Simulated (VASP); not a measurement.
# Hf in VASP: single point with PBEsol+D3(BJ)

Aim: the single point of Hf with PBEsol+D3(BJ).

Everything below comes from runs of VASP 6.6.1. Logs are shortened: lines on timing, memory, paths and dates and some standing lists are left out, and cuts for length are marked.

### 1 The cell of the first run

The cell holds a slab with vacuum, 3 atoms: a = 3.126 Å, b = 3.126 Å, c = 25.190 Å, α = 90.00°, β = 90.00°, γ = 120.00°.

### 2 Single point, PBEsol+D3(BJ)

Contents of INCAR:

```
SYSTEM = Hf
  PREC = Accurate
  ENCUT = 400
  EDIFF = 1E-6
  ISMEAR = 1
  SIGMA = 0.1
  LREAL = .FALSE.
  LASPH = .TRUE.
  NELM = 120
  ALGO = Normal
  ISIF = 2
  LWAVE = .FALSE.
  LCHARG = .FALSE.
  LDIPOL = .TRUE.
  IDIPOL = 3
  DIPOL = 0.5 0.5 0.374
  GGA = PS
  IVDW = 12
  NBANDS = 22
  GGA_COMPAT = .FALSE.
  NELMDL = -8
```

Contents of KPOINTS:

```
regular mesh
0
G
  12 12 1
  0 0 0
```

Contents of POSCAR:

```
Hf
1.0
    3.1257825883      0.0000000000      0.0000000000
   -1.5628912942      2.7070071282      0.0000000000
    0.0000000000      0.0000000000     25.1902564754
Hf
3
Direct
    0.6666666667      0.3333333333      0.2778852215
    0.3333333333      0.6666666667      0.3724862677
    0.6666666667      0.3333333333      0.4714573136
```

Potentials or basis: VASP PAW PBE potentials, release 64 (Hf_pv).

Started as:

```sh
cat potpaw_PBE.64/Hf_pv/POTCAR > POTCAR
mpirun -np 1 vasp_std > vasp.out
```

OUTCAR:

```text
SYSTEM = Hf
   PREC = Accurate
   ENCUT = 400
   EDIFF = 1E-6
   ISMEAR = 1
   LREAL = .FALSE.
   LASPH = .TRUE.
   NELM = 120
   ISIF = 2
   GGA = PS
   IVDW = 12
   NELMDL = -8
 IVDW          = 12

 ion  position               nearest neighbor table
   1  0.667  0.333  0.278-   2 2.99   2 2.99   2 2.99
   2  0.333  0.667  0.372-   1 2.99   1 2.99   1 2.99   3 3.08   3 3.08   3 3.08
   3  0.667  0.333  0.471-   2 3.08   2 3.08   2 3.08

  LATTYP: Found a hexagonal cell.
 ALAT       =     3.1257825883
 C/A-ratio  =     8.0588639049

  Lattice vectors:

 A1 = (   3.1257825883,   0.0000000000,   0.0000000000)
 A2 = (  -1.5628912942,   2.7070071282,   0.0000000000)
 A3 = (   0.0000000000,   0.0000000000,  25.1902564754)

Analysis of symmetry for initial positions (statically):
=====================================================================
 Subroutine PRICEL returns:
 Original cell was already a primitive cell.

 Routine SETGRP: Setting up the symmetry group for a
 hexagonal supercell.

 Subroutine GETGRP returns: Found  6 space group operations
 (whereof  6 operations were pure point group operations)
 out of a pool of 24 trial point group operations.

The static configuration has the point symmetry C_3v.

Analysis of symmetry for dynamics (positions and initial velocities):
=====================================================================
 Subroutine PRICEL returns:
 Original cell was already a primitive cell.

 Routine SETGRP: Setting up the symmetry group for a
 hexagonal supercell.

 Subroutine GETGRP returns: Found  6 space group operations
 (whereof  6 operations were pure point group operations)
 out of a pool of 24 trial point group operations.

The dynamic configuration has the point symmetry C_3v.

 Subroutine INISYM returns: Found  6 space group operations
 (whereof  6 operations are pure point group operations),
 and found     1 'primitive' translations

----------------------------------------------------------------------------------------

                                     Primitive cell

  volume of cell :     213.1478

  direct lattice vectors                    reciprocal lattice vectors
     3.125782588  0.000000000  0.000000000     0.319919883  0.184705831  0.000000000
    -1.562891294  2.707007128  0.000000000     0.000000000  0.369411661  0.000000000
     0.000000000  0.000000000 25.190256475     0.000000000  0.000000000  0.039697889

  length of vectors
     3.125782588  3.125782588 25.190256475     0.369411661  0.369411661  0.039697889

  position of ions in fractional coordinates (direct lattice)
     0.666666667  0.333333333  0.277885222
     0.333333333  0.666666667  0.372486268
     0.666666667  0.333333333  0.471457314

  ion indices of the primitive-cell ions
   primitive index   ion index
                 1           1
                 2           2
                 3           3

----------------------------------------------------------------------------------------

 KPOINTS: regular mesh

Automatic generation of k-mesh.
 Grid dimensions read from file:
 generate k-points for:   12   12    1

 Generating k-lattice:

  Cartesian coordinates                     Fractional coordinates (reciprocal lattice)
     0.026659990  0.015392153  0.000000000     0.083333333  0.000000000  0.000000000
     0.000000000  0.030784305  0.000000000     0.000000000  0.083333333  0.000000000
     0.000000000  0.000000000  0.039697889     0.000000000  0.000000000  1.000000000

  Length of vectors
     0.030784305  0.030784305  0.039697889

  Shift w.r.t. Gamma in fractional coordinates (k-lattice)
     0.000000000  0.000000000  0.000000000

 Subroutine IBZKPT returns following result:
 ===========================================

 Found     19 irreducible k-points:

 Following reciprocal coordinates:
            Coordinates               Weight
  0.000000  0.000000  0.000000      1.000000
  0.083333  0.000000  0.000000      6.000000
  0.166667 -0.000000  0.000000      6.000000
  0.250000  0.000000  0.000000      6.000000
  0.333333 -0.000000  0.000000      6.000000
  0.416667 -0.000000  0.000000      6.000000
[... 11 lines left out ...]
  0.333333  0.250000  0.000000     12.000000
  0.333333  0.333333  0.000000      2.000000
   k-points           NKPTS =     19   k-points in BZ     NKDIM =     19   number of bands    NBANDS=     22
   number of dos      NEDOS =    301   number of ions     NIONS =      3
   total plane-waves  NPLWV =  67200
   dimension x,y,z NGX =    20 NGY =   20 NGZ =  168
   dimension x,y,z NGXF=    40 NGYF=   40 NGZF=  336
   ions per type =               3
   NGX,Y,Z   is equivalent  to a cutoff of  10.64, 10.64, 11.09 a.u.
   NGXF,Y,Z  is equivalent  to a cutoff of  21.27, 21.27, 22.17 a.u.
 SYSTEM =  Hf
   PREC   = accura    normal or accurate (medium, high low for compatibility)
   ISTART =      0    job   : 0-new  1-cont  2-samecut
   ICHARG =      2    charge: 1-file 2-atom 10-const
   ISPIN  =      1    spin polarized calculation?
   LNONCOLLINEAR =      F non collinear calculations
   LSORBIT =      F    spin-orbit coupling
   LASPH  =      T    aspherical Exc in radial PAW
   ENCUT  =  400.0 eV  29.40 Ry    5.42 a.u.   5.10  5.10 41.08*2*pi/ulx,y,z
   NELM   =    120;   NELMIN=  2; NELMDL= -8     # of ELM steps
   EDIFF  = 0.1E-05   stopping-criterion for ELM
   LREAL  =      F    real-space projection
   EDIFFG = 0.1E-04   stopping-criterion for IOM
   NSW    =      0    number of steps for IOM
   IBRION =     -1    ionic relax: 0-MD 1-quasi-New 2-CG
   NFREE  =      0    steps in history (QN), initial steepest desc. (CG)
   ISIF   =      2    stress and relaxation
   ISYM   =      2    0-nonsym 1-usesym 2-fastsym
   POTIM  = 0.5000    time-step for ionic-motion
   TEBEG  =    0.0;   TEEND  =   0.0 temperature during run
   PSTRESS=    0.0 pullay stress
   NELECT =      30.0000    total number of electrons
   NUPDOWN=      -1.0000    fix difference up-down
   EMIN   =  10.00;   EMAX   =-10.00  energy-range for DOS
   EFERMI =   0.00;   METHOD = LEGACY
   ISMEAR =     1;   SIGMA  =   0.10  broadening in eV -4-tet -1-fermi 0-gaus
   EFERMI_NEDOS =   21; number of points for ismear=-14 and -15
   IALGO  =     38    algorithm
   IMIX   =      4    mixing-type and parameters
     AMIX     =   0.40;   BMIX     =  1.00
     AMIX_MAG =   1.60;   BMIX_MAG =  1.00
  volume/ion in A,a.u.               =      71.05       479.46
  Fermi-wavevector in a.u.,A,eV,Ry     =   0.851573  1.609239  9.866616  0.725176
  Thomas-Fermi vector in A             =   1.967726
   LORBIT       =      0    0 simple, 1 ext, 2 COOP (PROOUT), +10 PAW based schemes
   GGA     = PS    functional components
   LHFCALC =     F    Hartree Fock is set to
   AEXX    =    0.0000 exact exchange contribution
   IVDW    =    12    specifies the selected vdW correction
   LEPSILON=     F    determine dielectric tensor
   LRPA    =     F    only Hartree local field effects (RPA)
 non-spin polarized calculation
 Methfessel and Paxton  Order N= 1 SIGMA  =   0.10
  energy-cutoff  :      400.00
  volume of cell :      213.15
 maximum number of plane-waves:      3897
   NGX = 11   NGY = 11   NGZ = 83

 dipolmoment           0.000000      0.000000      0.001984 electrons x Angstroem

 number of electron      29.9999997 magnetization

 dipolmoment           0.000000      0.000000     -0.003467 electrons x Angstroem

 Free energy of the ion-electron system (eV)
  ---------------------------------------------------
  ext. energy  EPLUGINS =         0.00000000
  ---------------------------------------------------
  free energy    TOTEN  =       -29.44024819 eV

  energy without entropy =      -29.43930584  energy(sigma->0) =      -29.43993407

 E-fermi :  -1.4613     XC(G=0):  -4.2809

 val. band max:       -1.4656470387   @ k =   0.4167   0.0833   0.0000
 cond. band min:      -1.4571996666   @ k =   0.4167  -0.0000   0.0000
 fundamental gap:      0.0084473721
 Fermi energy:        -1.4613226176

 k-point     1 :       0.0000    0.0000    0.0000
  band No.  band energies     occupation
      1     -32.3441      2.00000
      2     -32.1448      2.00000
      3     -31.6578      2.00000
      4     -31.6578      2.00000
      5     -31.6169      2.00000
      6     -31.6169      2.00000
[... 14 lines left out ...]
     21       0.3934     -0.00000
     22       0.3934     -0.00000

 k-point     2 :       0.0833    0.0000    0.0000
  band No.  band energies     occupation
      1     -32.3291      2.00000
      2     -32.1421      2.00000
      3     -31.7089      2.00000
      4     -31.6725      2.00000
      5     -31.6694      2.00000
      6     -31.6288      2.00000
[... 14 lines left out ...]
     21       0.3602     -0.00000
     22       0.5800      0.00000

 k-point     3 :       0.1667   -0.0000    0.0000
  band No.  band energies     occupation
      1     -32.2883      2.00000
      2     -32.1374      2.00000
      3     -31.8446      2.00000
      4     -31.8114      2.00000
      5     -31.7008      2.00000
      6     -31.6608      2.00000
[... 14 lines left out ...]
     21       0.5522      0.00000
     22       1.1182      0.00000
[... 351 lines left out ...]
 k-point    18 :       0.3333    0.2500    0.0000
  band No.  band energies     occupation
      1     -32.2619      2.00000
      2     -32.2207      2.00000
      3     -32.1539      2.00000
      4     -32.0472      2.00000
      5     -32.0335      2.00000
      6     -32.0147      2.00000
[... 14 lines left out ...]
     21       2.4252      0.00000
     22       2.5967      0.00000

 k-point    19 :       0.3333    0.3333    0.0000
  band No.  band energies     occupation
      1     -32.2016      2.00000
      2     -32.1599      2.00000
      3     -32.1485      2.00000
      4     -32.1231      2.00000
      5     -32.1162      2.00000
      6     -32.0270      2.00000
[... 14 lines left out ...]
     21       2.4976      0.00000
     22       2.8786      0.00000

------------------------ aborting loop because EDIFF is reached ----------------------------------------

 vacuum level on the upper side and lower side of the slab       (xc-potential included)        -0.084         0.029

 Edisp (eV)   -0.97832

 E8    (eV) :    -0.7565

  FORCE on cell =-STRESS in cart. coord.  units (eV):
  Direction    XX          YY          ZZ          XY          YZ          ZX
  --------------------------------------------------------------------------------------
  -------------------------------------------------------------------------------------
  Total      -2.58613    -2.58613    -0.84560     0.00000     0.00000     0.00000
  in kB     -19.43925   -19.43925    -6.35614     0.00000     0.00000     0.00000
  external pressure =      -15.08 kB  Pullay stress =        0.00 kB

 VOLUME and BASIS-vectors are now :
 -----------------------------------------------------------------------------
  energy-cutoff  :      400.00
  volume of cell :      213.15
      direct lattice vectors                 reciprocal lattice vectors
     3.125782588  0.000000000  0.000000000     0.319919883  0.184705831  0.000000000
    -1.562891294  2.707007128  0.000000000     0.000000000  0.369411661  0.000000000
     0.000000000  0.000000000 25.190256475     0.000000000  0.000000000  0.039697889

 POSITION                                       TOTAL-FORCE (eV/Angst)
 -----------------------------------------------------------------------------------
      1.56289      0.90234      7.00000        -0.000000     -0.000000     -0.032987
     -0.00000      1.80467      9.38302         0.000000     -0.000000      0.388090
      1.56289      0.90234     11.87613        -0.000000      0.000000     -0.355103
 -----------------------------------------------------------------------------------
    total drift:                               -0.000000      0.000000      0.001244

  FREE ENERGIE OF THE ION-ELECTRON SYSTEM (eV)
  ---------------------------------------------------
  free  energy   TOTEN  =       -30.4185693658 eV

  energy  without entropy=      -30.4176270123  energy(sigma->0) =      -30.41825525

 vacuum level on the upper side and lower side of the slab         2.804         2.959
```

It took 3.1 min on 1 thread of Intel Xeon (Emerald Rapids), shared host; peak memory 0.27 GiB.

Results:

```yaml
Free_energy: -30.4186 eV
Largest_force: 0.388 eV/Å
Band_gap_on_the_k_mesh: zero (bands 15 and 16 overlap by 1.20 eV)
Dispersion_energy_per_atom: -0.326 eV
```

Forces on the atoms (eV/Å):
```
Hf   0.000  0.000 -0.033
Hf   0.000  0.000  0.388
Hf   0.000  0.000 -0.355
```

Caveat: the PAW data sets were made with another functional, which shifts forces and pressure a little; spin-orbit coupling is left out, which moves the levels of the heavy elements.
